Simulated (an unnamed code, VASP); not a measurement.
**KCl in VASP and in the unnamed code**

```xyz
2
Lattice="0.0000 3.1561 3.2192 3.1561 0.0000 3.2192 3.1561 3.1561 0.0000" Properties=species:S:1:pos:R:3 pbc="T T T"
K     0.0000    0.0000    0.0000
Cl    3.1561    3.1561    3.2192
```

Change from the starting cell: zz strain of +2 %.

Alike in both runs: task single point; functional LDA; k mesh 7 × 7 × 7; occupations fermi-dirac, width 0.03 eV; no spin polarisation.

```csv
,VASP,unnamed code
version,VASP 6.6.1,unnamed code
potentials or method,"VASP PAW LDA potentials, release 64 (K_sv, Cl), cutoff 520 eV","all-electron LAPW, scalar-relativistic"
```

```csv
,VASP,unnamed code,unnamed code less VASP
gap on the k mesh at the Fermi level (eV),4.65,4.65,-0.003
pressure (GPa),-2.3,-2.3,-0.03
"traceless stress, the component that is largest in VASP (GPa)",-0.30,-0.29,+0.010
```

LDA's correlation is that of Perdew and Zunger in VASP and of Perdew and Wang (1992) in the unnamed code. The unnamed code ran all-electron here, and VASP with PAW potentials.

Run times:

|  | VASP | unnamed code |
| --- | --- | --- |
| wall time | not given | 10 s |
| run on | 1 core | 1 thread |
| processor | Intel Xeon Platinum 8259CL (Skylake/Cascade Lake) | Arm Neoverse N1 |
| launch command | `mpirun -np 1 vasp_std > vasp.out` | `dft run input.yaml --threads 1 --pin off --max-ram 3072MiB --backend cpu --events-out ev --progress --plain --runs-dir out` |

Each run was timed once on a host shared with other jobs, which can slow it. A time includes anything else that the run computed. The unnamed code was a development build.
